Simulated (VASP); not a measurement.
Write the native input for VASP 6.6.1 that does the following.

| Quantity | Value |
| --- | --- |
| Task | single point |
| Functional | PBE |
| Potentials or basis | VASP PAW PBE potentials, release 64 (Li_sv, B) |
| Cutoff | 750 eV |
| k mesh | 5 × 5 × 3 |
| Occupations | gaussian, width 0.2 eV |
| Spin | no spin polarisation |
| Dipole correction | no |
| Further INCAR settings | ALGO = Normal; EDIFF = 1e-06; NBANDS = 16 |

The structure of Li2B3 lies in POSCAR:

```
Li2B3
1.0
    3.9370715380      0.0000000000      0.0000000000
   -1.9685357690      3.4096039684      0.0000000000
    0.0000000000      0.0000000000      4.6884367821
Li B
2 3
Direct
    0.6666666667      0.3333333333      0.7492668883
    0.6666666667      0.3333333333      0.2507331117
    0.0000000000      0.0000000000      0.8343743383
    0.0000000000      0.0000000000      0.1656256617
    0.0000000000      0.0000000000      0.5000000000
```

The cell was generated, and may not be a known phase.

The input as run:

INCAR

```
SYSTEM = Li2B3
PREC     = Accurate       ! precision mode
ENCUT    = 750            ! plane-wave cutoff, eV
EDIFF    = 1E-6           ! SCF threshold, eV
ISMEAR   = 0              ! smearing method
SIGMA    = 0.2            ! smearing width, eV
LREAL    = .False.        ! projectors in reciprocal space
LASPH    = .True.         ! aspherical terms in the spheres
NELM     = 120            ! most SCF steps
ALGO     = Normal         ! electronic algorithm
ISIF     = 2              ! what is computed and relaxed
LWAVE    = .False.        ! write WAVECAR
LCHARG   = .True.         ! write CHGCAR
GGA      = PE             ! functional
LELF     = .True.         ! ELF
LVHAR    = .True.       
NBANDS   = 16             ! bands
GGA_COMPAT= .False.
```

KPOINTS

```
Automatic mesh
0
Gamma
  5 5 3
  0 0 0
```

Potentials or basis: VASP PAW PBE potentials, release 64 (Li_sv, B).

Run with:

```bash
$ cat potpaw_PBE.64/Li_sv/POTCAR potpaw_PBE.64/B/POTCAR > POTCAR
$ mpirun -np 1 vasp_std > vasp.out
```

Results of the run:

```yaml
Pressure: 0.0 GPa
Largest_force: 0.004 eV/Å
Band_gap_on_the_k_mesh: zero (an odd number of electrons rules out a gap without spin polarisation)
```

Caveat: the k points lie up to 0.45 Å⁻¹ apart, too coarse for converged energies and pressures of a metal; an odd number of electrons without spin polarisation forces a metal; a magnetic or distorted state may lie lower.

Run time: 24 s on 1 thread of AMD EPYC 7R13, on a shared host, peak memory 0.21 GiB.
